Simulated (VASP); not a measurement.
# InAs in VASP: single point with PBE+D3(BJ)

Aim: the single point of InAs with PBE+D3(BJ).

Program: VASP 6.6.1. These are calculated values, not measurements. Logs are shortened: lines on timing, memory, paths and dates and some standing lists are left out, and cuts for length are marked.

### Step 1. The cell of the first run

The cell holds a slab with vacuum, 2 atoms: a = 4.429 Å, b = 4.429 Å, c = 20.522 Å, α = 90.00°, β = 90.00°, γ = 120.00°.

### Step 2. Single point, PBE+D3(BJ)

Contents of INCAR:

```
SYSTEM = InAs
PREC     = Accurate       ! precision mode
ENCUT    = 400            ! plane-wave cutoff, eV
EDIFF    = 1E-6           ! SCF threshold, eV
ISMEAR   = 0              ! smearing method
SIGMA    = 0.05           ! smearing width, eV
LREAL    = .False.        ! projectors in reciprocal space
LASPH    = .True.         ! aspherical terms in the spheres
NELM     = 120            ! most SCF steps
ALGO     = Normal         ! electronic algorithm
ISIF     = 2              ! what is computed and relaxed
LWAVE    = .False.        ! write WAVECAR
LCHARG   = .True.         ! write CHGCAR
LDIPOL   = .True.       
IDIPOL   = 3            
DIPOL    = 0.5 0.5 0.500
GGA      = PE             ! functional
IVDW     = 12             ! dispersion correction
LELF     = .True.         ! ELF
LVHAR    = .True.       
LVACPOTAV= .True.       
NBANDS   = 16             ! bands
GGA_COMPAT= .False.      
NELMDL   = -8
```

Contents of KPOINTS:

```
Automatic mesh
0
Gamma
  9 9 1
  0 0 0
```

Contents of POSCAR:

```
InAs
1.0
    4.4293168800      0.0000000000      0.0000000000
   -2.2146584400      3.8359009400      0.0000000000
    0.0000000000      0.0000000000     20.5219999694
In As
1 1
Direct
    0.3333333300      0.6666666700      0.5127180579
    0.6666666700      0.3333333300      0.4872819421
```

Potentials or basis: VASP PAW PBE potentials, release 64 (In_d, As).

Command:

```
$ cat potpaw_PBE.64/In_d/POTCAR potpaw_PBE.64/As/POTCAR > POTCAR
$ mpirun -np 1 vasp_std > vasp.out
```

OUTCAR:

```text
SYSTEM = InAs
   PREC = Accurate
   ENCUT = 400
   EDIFF = 1E-6
   ISMEAR = 0
   LREAL = .False.
   LASPH = .True.
   NELM = 120
   ISIF = 2
   GGA = PE
   IVDW = 12
   NELMDL = -8
 IVDW          = 12

 ion  position               nearest neighbor table
   1  0.333  0.667  0.513-   2 2.61   2 2.61   2 2.61
   2  0.667  0.333  0.487-   1 2.61   1 2.61   1 2.61

  LATTYP: Found a hexagonal cell.
 ALAT       =     4.4293168800
 C/A-ratio  =     4.6332200936

  Lattice vectors:

 A1 = (   4.4293168800,   0.0000000000,   0.0000000000)
 A2 = (  -2.2146584400,   3.8359009400,   0.0000000000)
 A3 = (   0.0000000000,   0.0000000000,  20.5219999694)

Analysis of symmetry for initial positions (statically):
=====================================================================
 Subroutine PRICEL returns:
 Original cell was already a primitive cell.

 Routine SETGRP: Setting up the symmetry group for a
 hexagonal supercell.

 Subroutine GETGRP returns: Found  6 space group operations
 (whereof  6 operations were pure point group operations)
 out of a pool of 24 trial point group operations.

The static configuration has the point symmetry C_3v.

Analysis of symmetry for dynamics (positions and initial velocities):
=====================================================================
 Subroutine PRICEL returns:
 Original cell was already a primitive cell.

 Routine SETGRP: Setting up the symmetry group for a
 hexagonal supercell.

 Subroutine GETGRP returns: Found  6 space group operations
 (whereof  6 operations were pure point group operations)
 out of a pool of 24 trial point group operations.

The dynamic configuration has the point symmetry C_3v.

 Subroutine INISYM returns: Found  6 space group operations
 (whereof  6 operations are pure point group operations),
 and found     1 'primitive' translations

----------------------------------------------------------------------------------------

                                     Primitive cell

  volume of cell :     348.6774

  direct lattice vectors                    reciprocal lattice vectors
     4.429316880  0.000000000  0.000000000     0.225768449  0.130347475  0.000000000
    -2.214658440  3.835900940  0.000000000     0.000000000  0.260694949  0.000000000
     0.000000000  0.000000000 20.521999969     0.000000000  0.000000000  0.048728194

  length of vectors
     4.429316880  4.429316880 20.521999969     0.260694949  0.260694949  0.048728194

  position of ions in fractional coordinates (direct lattice)
     0.333333330  0.666666670  0.512718058
     0.666666670  0.333333330  0.487281942

  ion indices of the primitive-cell ions
   primitive index   ion index
                 1           1
                 2           2

----------------------------------------------------------------------------------------

 KPOINTS: Automatic mesh

Automatic generation of k-mesh.
 Grid dimensions read from file:
 generate k-points for:    9    9    1

 Generating k-lattice:

  Cartesian coordinates                     Fractional coordinates (reciprocal lattice)
     0.025085383  0.014483053  0.000000000     0.111111111  0.000000000  0.000000000
     0.000000000  0.028966105  0.000000000     0.000000000  0.111111111  0.000000000
     0.000000000  0.000000000  0.048728194     0.000000000  0.000000000  1.000000000

  Length of vectors
     0.028966105  0.028966105  0.048728194

  Shift w.r.t. Gamma in fractional coordinates (k-lattice)
     0.000000000  0.000000000  0.000000000

 Subroutine IBZKPT returns following result:
 ===========================================

 Found     12 irreducible k-points:

 Following reciprocal coordinates:
            Coordinates               Weight
  0.000000  0.000000  0.000000      1.000000
  0.111111  0.000000  0.000000      6.000000
  0.222222  0.000000  0.000000      6.000000
  0.333333  0.000000  0.000000      6.000000
  0.444444  0.000000  0.000000      6.000000
  0.111111  0.111111  0.000000      6.000000
  0.222222  0.111111  0.000000     12.000000
  0.333333  0.111111  0.000000     12.000000
  0.444444  0.111111  0.000000      6.000000
  0.222222  0.222222  0.000000      6.000000
  0.333333  0.222222  0.000000     12.000000
  0.333333  0.333333  0.000000      2.000000
   k-points           NKPTS =     12   k-points in BZ     NKDIM =     12   number of bands    NBANDS=     16
   number of dos      NEDOS =    301   number of ions     NIONS =      2
   total plane-waves  NPLWV = 126000
   dimension x,y,z NGX =    30 NGY =   30 NGZ =  140
   dimension x,y,z NGXF=    60 NGYF=   60 NGZF=  280
   ions per type =               1   1
   NGX,Y,Z   is equivalent  to a cutoff of  11.26, 11.26, 11.34 a.u.
   NGXF,Y,Z  is equivalent  to a cutoff of  22.52, 22.52, 22.68 a.u.
 SYSTEM =  InAs
   PREC   = accura    normal or accurate (medium, high low for compatibility)
   ISTART =      0    job   : 0-new  1-cont  2-samecut
   ICHARG =      2    charge: 1-file 2-atom 10-const
   ISPIN  =      1    spin polarized calculation?
   LNONCOLLINEAR =      F non collinear calculations
   LSORBIT =      F    spin-orbit coupling
   LASPH  =      T    aspherical Exc in radial PAW
   ENCUT  =  400.0 eV  29.40 Ry    5.42 a.u.   7.22  7.22 33.47*2*pi/ulx,y,z
   NELM   =    120;   NELMIN=  2; NELMDL= -8     # of ELM steps
   EDIFF  = 0.1E-05   stopping-criterion for ELM
   LREAL  =      F    real-space projection
   EDIFFG = 0.1E-04   stopping-criterion for IOM
   NSW    =      0    number of steps for IOM
   IBRION =     -1    ionic relax: 0-MD 1-quasi-New 2-CG
   NFREE  =      0    steps in history (QN), initial steepest desc. (CG)
   ISIF   =      2    stress and relaxation
   ISYM   =      2    0-nonsym 1-usesym 2-fastsym
   POTIM  = 0.5000    time-step for ionic-motion
   TEBEG  =    0.0;   TEEND  =   0.0 temperature during run
   PSTRESS=    0.0 pullay stress
   NELECT =      18.0000    total number of electrons
   NUPDOWN=      -1.0000    fix difference up-down
   EMIN   =  10.00;   EMAX   =-10.00  energy-range for DOS
   EFERMI =   0.00;   METHOD = LEGACY
   ISMEAR =     0;   SIGMA  =   0.05  broadening in eV -4-tet -1-fermi 0-gaus
   EFERMI_NEDOS =   21; number of points for ismear=-14 and -15
   IALGO  =     38    algorithm
   IMIX   =      4    mixing-type and parameters
     AMIX     =   0.40;   BMIX     =  1.00
     AMIX_MAG =   1.60;   BMIX_MAG =  1.00
  volume/ion in A,a.u.               =     174.34      1176.50
  Fermi-wavevector in a.u.,A,eV,Ry     =   0.609571  1.151922  5.055612  0.371577
  Thomas-Fermi vector in A             =   1.664815
   LORBIT       =      0    0 simple, 1 ext, 2 COOP (PROOUT), +10 PAW based schemes
   GGA     = PE    functional components
   LHFCALC =     F    Hartree Fock is set to
   AEXX    =    0.0000 exact exchange contribution
   IVDW    =    12    specifies the selected vdW correction
   LEPSILON=     F    determine dielectric tensor
   LRPA    =     F    only Hartree local field effects (RPA)
 non-spin polarized calculation
 Gauss-broadening in eV      SIGMA  =   0.05
  energy-cutoff  :      400.00
  volume of cell :      348.68
 maximum number of plane-waves:      6362
 NGX is ok and might be reduce to    30
   NGX = 15   NGY = 15   NGZ = 67

 dipolmoment           0.000000      0.000000      0.000003 electrons x Angstroem

 number of electron      17.9999997 magnetization

 dipolmoment           0.000000      0.000000     -0.067652 electrons x Angstroem

 Free energy of the ion-electron system (eV)
  ---------------------------------------------------
  ext. energy  EPLUGINS =         0.00000000
  ---------------------------------------------------
  free energy    TOTEN  =        -6.89509090 eV

  energy without entropy =       -6.89508597  energy(sigma->0) =       -6.89508844

 E-fermi :  -3.4421     XC(G=0):  -2.0908

 val. band max:       -3.5605621344   @ k =   0.3333   0.3333   0.0000
 cond. band min:      -3.3305061824   @ k =   0.0000   0.0000   0.0000
 fundamental gap:      0.2300559519
 Fermi energy:        -3.4420528451

 k-point     1 :       0.0000    0.0000    0.0000
  band No.  band energies     occupation
      1     -17.8178      2.00000
      2     -17.6953      2.00000
      3     -17.6953      2.00000
      4     -17.6300      2.00000
      5     -17.6300      2.00000
      6     -13.9600      2.00000
[... 8 lines left out ...]
     15       1.4290      0.00000
     16       2.0497      0.00000

 k-point     2 :       0.1111    0.0000    0.0000
  band No.  band energies     occupation
      1     -17.8141      2.00000
      2     -17.6995      2.00000
      3     -17.6925      2.00000
      4     -17.6317      2.00000
      5     -17.6272      2.00000
      6     -13.8748      2.00000
[... 8 lines left out ...]
     15       1.5449      0.00000
     16       2.0633      0.00000

 k-point     3 :       0.2222    0.0000    0.0000
  band No.  band energies     occupation
      1     -17.8067      2.00000
      2     -17.7083      2.00000
      3     -17.6869      2.00000
      4     -17.6361      2.00000
      5     -17.6186      2.00000
      6     -13.6359      2.00000
[... 8 lines left out ...]
     15       2.2407      0.00000
     16       2.4318      0.00000

 k-point     4 :       0.3333    0.0000    0.0000
  band No.  band energies     occupation
      1     -17.8025      2.00000
      2     -17.7146      2.00000
      3     -17.6826      2.00000
      4     -17.6407      2.00000
      5     -17.6066      2.00000
      6     -13.3077      2.00000
[... 8 lines left out ...]
     15       2.9876      0.00000
     16       3.4734      0.00000
[... 96 lines left out ...]
 k-point    10 :       0.2222    0.2222    0.0000
  band No.  band energies     occupation
      1     -17.7942      2.00000
      2     -17.7203      2.00000
      3     -17.6832      2.00000
      4     -17.6408      2.00000
      5     -17.6050      2.00000
      6     -13.1416      2.00000
[... 8 lines left out ...]
     15       2.9653      0.00000
     16       3.1880      0.00000

 k-point    11 :       0.3333    0.2222    0.0000
  band No.  band energies     occupation
      1     -17.7892      2.00000
      2     -17.7234      2.00000
      3     -17.6833      2.00000
      4     -17.6419      2.00000
      5     -17.6013      2.00000
      6     -12.9215      2.00000
[... 8 lines left out ...]
     15       3.6519      0.00000
     16       3.7871      0.00000

 k-point    12 :       0.3333    0.3333    0.0000
  band No.  band energies     occupation
      1     -17.7837      2.00000
      2     -17.7266      2.00000
      3     -17.6841      2.00000
      4     -17.6415      2.00000
      5     -17.6019      2.00000
      6     -12.8396      2.00000
[... 8 lines left out ...]
     15       3.6117      0.00000
     16       3.8031      0.00000

------------------------ aborting loop because EDIFF is reached ----------------------------------------

 Edisp (eV)   -0.25423

 E8    (eV) :    -0.1250

  FORCE on cell =-STRESS in cart. coord.  units (eV):
  Direction    XX          YY          ZZ          XY          YZ          ZX
  --------------------------------------------------------------------------------------
  -------------------------------------------------------------------------------------
  Total      -0.90225    -0.90225     0.07271    -0.00000     0.00000     0.00000
  in kB      -4.14584    -4.14584     0.33412    -0.00000     0.00000     0.00000
  external pressure =       -2.65 kB  Pullay stress =        0.00 kB

 VOLUME and BASIS-vectors are now :
 -----------------------------------------------------------------------------
  energy-cutoff  :      400.00
  volume of cell :      348.68
      direct lattice vectors                 reciprocal lattice vectors
     4.429316880  0.000000000  0.000000000     0.225768449  0.130347475  0.000000000
    -2.214658440  3.835900940  0.000000000     0.000000000  0.260694949  0.000000000
     0.000000000  0.000000000 20.521999969     0.000000000  0.000000000  0.048728194

 POSITION                                       TOTAL-FORCE (eV/Angst)
 -----------------------------------------------------------------------------------
     -0.00000      2.55727     10.52200         0.000000      0.000000      0.181485
      2.21466      1.27863     10.00000        -0.000000      0.000000     -0.181485
 -----------------------------------------------------------------------------------
    total drift:                                0.000006     -0.000004      0.000028

  FREE ENERGIE OF THE ION-ELECTRON SYSTEM (eV)
  ---------------------------------------------------
  free  energy   TOTEN  =        -7.1493205623 eV

  energy  without entropy=       -7.1493156310  energy(sigma->0) =       -7.14931810

 vacuum level on the upper side and lower side of the slab         1.098         1.818
```

It took 60 s on 1 thread of Intel Xeon 8481C, shared host; peak memory 0.36 GiB.

What came out:

* Free energy: -7.1493 eV
* Largest force: 0.181 eV/Å
* Band gap on the k mesh: 0.23 eV (least direct gap 0.53 eV)
* Dispersion energy per atom: -0.127 eV

Forces in eV/Å, atoms in the order of the input:
```
In   0.000  0.000  0.181
As   0.000  0.000 -0.181
```

Caveat: semilocal functionals underestimate gaps, and a narrow one can read as zero; spin-orbit coupling is left out, which moves the levels of the heavy elements.
